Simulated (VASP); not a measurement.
# Ga3As2P (P1) in VASP: relaxation of cell and atoms with PBE

Aim: the relaxation of cell and atoms of Ga3As2P with PBE.

Everything below comes from runs of VASP 6.6.1. Logs are shortened: lines on timing, memory, paths and dates and some standing lists are left out, and cuts for length are marked.

**1. The cell of the first run**

The typed cell holds 12 atoms: a = 4.067 Å, b = 8.067 Å, c = 9.079 Å, α = 103.26°, β = 100.84°, γ = 89.98°.

**2. Relaxation of cell and atoms, PBE**

INCAR reads:

```
PREC     = Accurate       # precision mode
ENCUT    = 600            # plane-wave cutoff, eV
EDIFF    = 1E-7           # SCF threshold, eV
ISMEAR   = 0              # smearing method
SIGMA    = 0.1            # smearing width, eV
LREAL    = F              # projectors in reciprocal space
LASPH    = T              # aspherical terms in the spheres
NELM     = 80             # most SCF steps
ALGO     = Normal         # electronic algorithm
ISIF     = 3              # what is computed and relaxed
LWAVE    = F              # write WAVECAR
LCHARG   = F              # write CHGCAR
GGA      = PE             # functional
IBRION   = 2              # ionic algorithm
NSW      = 80             # ionic steps
EDIFFG   = -0.025         # ionic threshold
KPAR     = 4
```

KPOINTS reads:

```
Automatic mesh
0
Gamma
  4 2 4
```

POSCAR reads:

```
Ga3As2P
1.0
    0.0008553920     -4.0660491012      0.0766439563
    8.0670890557     -0.0017107840     -0.0306902124
   -2.0497979488      1.8706355932      8.6441888135
Ga P As
6 2 4
Direct
    0.8159298452      0.4272674683      0.6577604279
    0.8180302965      0.9134266349      0.6541560758
    0.5108154525      0.2449240341      0.0022985094
    0.5057852769      0.7429776103      0.0065469497
    0.1644311249      0.0901254418      0.3456713210
    0.1657915183      0.5974102607      0.3329840421
    0.7346837231      0.1242045772      0.5062986949
    0.7654795775      0.6288488078      0.4987802162
    0.4151656628      0.4575020549      0.8247907838
    0.4371474826      0.9431873885      0.8298909819
    0.0799433127      0.2984747021      0.1682258834
    0.0867967270      0.7816510193      0.1725961139
```

Potentials or basis: VASP PAW PBE potentials, release 64 (Ga_d, P, As).

Started as:

```
$ cat potpaw_PBE.64/Ga_d/POTCAR potpaw_PBE.64/P/POTCAR potpaw_PBE.64/As/POTCAR > POTCAR
$ mpirun -np 4 vasp_std > vasp.out
```

OUTCAR:

```text
PREC = Accurate
   ENCUT = 600
   EDIFF = 1E-7
   ISMEAR = 0
   LREAL = F
   LASPH = T
   NELM = 80
   ISIF = 3
   GGA = PE
   IBRION = 2
   NSW = 80
   EDIFFG = -0.025

 ion  position               nearest neighbor table
   1  0.816  0.427  0.658-   8 2.39   9 2.40   7 2.50   9 2.60
   2  0.818  0.913  0.654-   7 2.38   8 2.39  10 2.40  10 2.69
   3  0.511  0.245  0.002-  11 2.49  11 2.49  10 2.56   9 2.59
   4  0.506  0.743  0.007-  12 2.45   9 2.49  10 2.51  12 2.53
   5  0.164  0.090  0.346-   7 2.46   7 2.47  11 2.56  12 2.60
   6  0.166  0.597  0.333-  12 2.29   8 2.39  11 2.51   8 2.59
   7  0.735  0.124  0.506-   2 2.38   5 2.46   5 2.47   1 2.50
   8  0.765  0.629  0.499-   2 2.39   6 2.39   1 2.39   6 2.59
   9  0.415  0.458  0.825-   1 2.40   4 2.49   3 2.59   1 2.60
  10  0.437  0.943  0.830-   2 2.40   4 2.51   3 2.56   2 2.69
  11  0.080  0.298  0.168-   3 2.49   3 2.49   6 2.51   5 2.56
  12  0.087  0.782  0.173-   6 2.29   4 2.45   4 2.53   5 2.60

  LATTYP: Found a triclinic cell.
 ALAT       =     9.0787085754
 B/A-ratio  =     0.8885787608
 C/A-ratio  =     0.4479460325
 COS(alpha) =     0.0003506675
 COS(beta)  =     0.1881129570
 COS(gamma) =     0.2294451056

  Lattice vectors:

 A1 = (   2.0497979488,  -1.8706355932,  -8.6441888135)
 A2 = (   8.0670890557,  -0.0017107840,  -0.0306902124)
 A3 = (   0.0008553920,  -4.0660491012,   0.0766439563)

Analysis of symmetry for initial positions (statically):
=====================================================================
 Subroutine PRICEL returns:
 Original cell was already a primitive cell.

 Routine SETGRP: Setting up the symmetry group for a
 triclinic supercell.

 Subroutine GETGRP returns: Found  1 space group operations
 (whereof  1 operations were pure point group operations)
 out of a pool of  2 trial point group operations.

The static configuration has the point symmetry C_1 .

Analysis of symmetry for dynamics (positions and initial velocities):
=====================================================================
 Subroutine PRICEL returns:
 Original cell was already a primitive cell.

 Routine SETGRP: Setting up the symmetry group for a
 triclinic supercell.

 Subroutine GETGRP returns: Found  1 space group operations
 (whereof  1 operations were pure point group operations)
 out of a pool of  2 trial point group operations.

The dynamic configuration has the point symmetry C_1 .

 Subroutine INISYM returns: Found  1 space group operations
[... 113 lines left out ...]
   LREAL  =      F    real-space projection
   EDIFFG = -.3E-01   stopping-criterion for IOM
   NSW    =     80    number of steps for IOM
   IBRION =      2    ionic relax: 0-MD 1-quasi-New 2-CG
   NFREE  =      1    steps in history (QN), initial steepest desc. (CG)
   ISIF   =      3    stress and relaxation
   ISYM   =      2    0-nonsym 1-usesym 2-fastsym
   POTIM  = 0.5000    time-step for ionic-motion
   TEBEG  =    0.0;   TEEND  =   0.0 temperature during run
   PSTRESS=    0.0 pullay stress
   NELECT =     108.0000    total number of electrons
   NUPDOWN=      -1.0000    fix difference up-down
   EMIN   =  10.00;   EMAX   =-10.00  energy-range for DOS
   EFERMI =   0.00;   METHOD = LEGACY
   ISMEAR =     0;   SIGMA  =   0.10  broadening in eV -4-tet -1-fermi 0-gaus
   EFERMI_NEDOS =   21; number of points for ismear=-14 and -15
   IALGO  =     38    algorithm
   IMIX   =      4    mixing-type and parameters
     AMIX     =   0.40;   BMIX     =  1.00
     AMIX_MAG =   1.60;   BMIX_MAG =  1.00
  volume/ion in A,a.u.               =      23.70       159.96
  Fermi-wavevector in a.u.,A,eV,Ry     =   1.185457  2.240189 19.120377  1.405308
  Thomas-Fermi vector in A             =   2.321650
   LORBIT       =      0    0 simple, 1 ext, 2 COOP (PROOUT), +10 PAW based schemes
   GGA     = PE    functional components
   LHFCALC =     F    Hartree Fock is set to
   AEXX    =    0.0000 exact exchange contribution
   IVDW    =     0    specifies the selected vdW correction
   LEPSILON=     F    determine dielectric tensor
   LRPA    =     F    only Hartree local field effects (RPA)
 conjugate gradient relaxation of ions
 non-spin polarized calculation
 Gauss-broadening in eV      SIGMA  =   0.10
  energy-cutoff  :      600.00
  volume of cell :      284.44
 maximum number of plane-waves:      9530
   NGX = 17   NGY = 33   NGZ = 37

--------------------------------------- Ionic step        1  -------------------------------------------

 number of electron     108.0000015 magnetization

 Free energy of the ion-electron system (eV)
  ---------------------------------------------------
  ext. energy  EPLUGINS =         0.00000000
  ---------------------------------------------------
  free energy    TOTEN  =       -50.32568948 eV

  energy without entropy =      -50.32376723  energy(sigma->0) =      -50.32472836

------------------------ aborting loop because EDIFF is reached ----------------------------------------

  FORCE on cell =-STRESS in cart. coord.  units (eV):
  Direction    XX          YY          ZZ          XY          YZ          ZX
  --------------------------------------------------------------------------------------
  -------------------------------------------------------------------------------------
  Total       -1.1611619     -2.8767186     -4.4532207     -0.0910642      4.3632809     -1.1585377
  in kB       -6.5405222    -16.2038055    -25.0838308     -0.5129409     24.5772237     -6.5257407
  external PRESSURE =     -15.9427195 kB  Pullay stress =       0.0000000 kB
[... 119 lines left out ...]
  FREE ENERGIE OF THE ION-ELECTRON SYSTEM (eV)
  ---------------------------------------------------
  free  energy   TOTEN  =       -50.8552710549 eV

  energy  without entropy=      -50.8552642669  energy(sigma->0) =      -50.85526766

[... ionic steps 4 to 13 ...]

--------------------------------------- Ionic step       14  -------------------------------------------

 number of electron     107.9999969 magnetization

------------------------ aborting loop because EDIFF is reached ----------------------------------------
[... 87 lines left out ...]
--------------------------------------- Ionic step       16  -------------------------------------------

 number of electron     107.9999964 magnetization

 Free energy of the ion-electron system (eV)
  ---------------------------------------------------
  ext. energy  EPLUGINS =         0.00000000
  ---------------------------------------------------
  free energy    TOTEN  =       -50.95633593 eV

  energy without entropy =      -50.95633335  energy(sigma->0) =      -50.95633464

 E-fermi :   4.0665     XC(G=0):  -9.4622

 val. band max:        3.7950241471   @ k =   0.0000   0.0000   0.0000
 cond. band min:       4.3354210038   @ k =   0.0000   0.0000   0.0000
 fundamental gap:      0.5403968567
 Fermi energy:         4.0664744126

 k-point     1 :       0.0000    0.0000    0.0000
  band No.  band energies     occupation
      1     -11.0048      2.00000
      2     -10.9939      2.00000
      3     -10.9923      2.00000
      4     -10.9826      2.00000
      5     -10.9750      2.00000
      6     -10.9315      2.00000
[... 1368 lines left out ...]
  FREE ENERGIE OF THE ION-ELECTRON SYSTEM (eV)
  ---------------------------------------------------
  free  energy   TOTEN  =       -50.9563359278 eV

  energy  without entropy=      -50.9563333469  energy(sigma->0) =      -50.95633464

 reached required accuracy - stopping structural energy minimisation
```

CONTCAR:

```text
Ga3As2P
   1.00000000000000
    -0.0001584614185924   -4.0306932508056050    0.0004947130001609
     8.0603983859400739   -0.0010799859228451    0.0017574461635623
    -2.0149222962494289    2.0143193758107731    8.4144618085897491
  Ga              P               As
     6     2     4
Direct
     0.8279535930595997    0.4149021117261161    0.6590858519431703
     0.8298512902001988    0.9146066011239911    0.6576129583121854
     0.5011907161800180    0.2490054573815640    0.9999051554789428
     0.4993542478963039    0.7499434588754719    0.0001626944227236
     0.1692419208044570    0.0859920552824085    0.3414849381894992
     0.1722537548285256    0.5857426991925354    0.3417309714559369
     0.7485930694693925    0.1255094846114377    0.4999245624953667
     0.7513584467408685    0.6248117137779261    0.5001027139598682
     0.4134798353526365    0.4570140508190832    0.8298399918088853
     0.4155604423362737    0.9565721669381637    0.8286406988334096
     0.0864323806149649    0.2929222990248178    0.1705726179618093
     0.0847303025167537    0.7929779011464831    0.1709368451382027

  0.00000000E+00  0.00000000E+00  0.00000000E+00
  0.00000000E+00  0.00000000E+00  0.00000000E+00
  0.00000000E+00  0.00000000E+00  0.00000000E+00
  0.00000000E+00  0.00000000E+00  0.00000000E+00
  0.00000000E+00  0.00000000E+00  0.00000000E+00
  0.00000000E+00  0.00000000E+00  0.00000000E+00
  0.00000000E+00  0.00000000E+00  0.00000000E+00
  0.00000000E+00  0.00000000E+00  0.00000000E+00
  0.00000000E+00  0.00000000E+00  0.00000000E+00
  0.00000000E+00  0.00000000E+00  0.00000000E+00
  0.00000000E+00  0.00000000E+00  0.00000000E+00
  0.00000000E+00  0.00000000E+00  0.00000000E+00
```

Wall time 38 min (4 MPI ranks of Oxide Virtual Turin-like, shared host); peak memory 0.68 GiB.

What came out:

| Property | Result |
| --- | --- |
| Free energy | -50.9563 eV |
| Relaxed volume | 22.78 Å³/atom |
| Relaxed cell | a = 4.031 Å, b = 8.060 Å, c = 8.884 Å, α = 103.10°, β = 103.10°, γ = 89.99° |
| Space group after relaxing (to 0.1 Å) | I-4m2 (No. 119) |
| Energy gained by relaxing | 52.6 meV/atom |
| Ionic steps | 16 |
| Pressure after relaxing | 0.0 GPa |
| Largest force after relaxing | 0.023 eV/Å |
| Band gap on the k mesh | 0.54 eV |

Forces in eV/Å, atoms in the order of the input:
```
Ga  -0.007 -0.010 -0.008
Ga  -0.004 -0.004  0.022
Ga   0.006  0.002 -0.003
Ga  -0.006 -0.003 -0.003
Ga  -0.010 -0.008  0.004
Ga  -0.016  0.002 -0.006
P   -0.004 -0.004  0.000
P    0.007  0.010 -0.008
As   0.009 -0.002 -0.010
As   0.012  0.013  0.005
As   0.000  0.006  0.004
As   0.011 -0.001  0.001
```

Step by step:
| step | energy change (eV) | largest force (eV/Å) | pressure (GPa) | volume (Å³) |
| --- | --- | --- | --- | --- |
| 1 | 0.0000 | 2.0073 | -1.59 | 284.44 |
| 2 | -0.5249 | 0.4925 | -0.26 | 274.74 |
| 3 | -0.5296 | 0.4758 | -0.03 | 273.73 |
| 4 | -0.5986 | 0.2505 | 0.23 | 272.33 |
| 5 | -0.6000 | 0.2519 | 0.29 | 272.10 |
| 6 | -0.6125 | 0.1318 | -0.08 | 273.61 |
| 7 | -0.6137 | 0.1142 | -0.22 | 274.22 |
| 8 | -0.6191 | 0.0996 | -0.02 | 273.39 |
| 9 | -0.6200 | 0.1078 | 0.10 | 272.90 |
| 10 | -0.6236 | 0.0749 | 0.04 | 273.10 |
| 11 | -0.6254 | 0.0967 | 0.00 | 273.33 |
| 12 | -0.6286 | 0.0680 | -0.04 | 273.48 |
| 13 | -0.6289 | 0.0811 | -0.05 | 273.55 |
| 14 | -0.6303 | 0.0528 | 0.04 | 273.15 |
| 15 | -0.6303 | 0.0473 | 0.03 | 273.19 |
| 16 | -0.6306 | 0.0231 | -0.02 | 273.40 |

Final structure:
```
CELL_PARAMETERS angstrom
-0.00016 -4.03069 0.00049
8.06040 -0.00108 0.00176
-2.01492 2.01432 8.41446
ATOMIC_POSITIONS crystal
Ga 0.82795 0.41490 0.65909
Ga 0.82985 0.91461 0.65761
Ga 0.50119 0.24901 0.99991
Ga 0.49935 0.74994 0.00016
Ga 0.16924 0.08599 0.34148
Ga 0.17225 0.58574 0.34173
P 0.74859 0.12551 0.49992
P 0.75136 0.62481 0.50010
As 0.41348 0.45701 0.82984
As 0.41556 0.95657 0.82864
As 0.08643 0.29292 0.17057
As 0.08473 0.79298 0.17094
```

Caveat: semilocal functionals underestimate gaps, and a narrow one can read as zero.
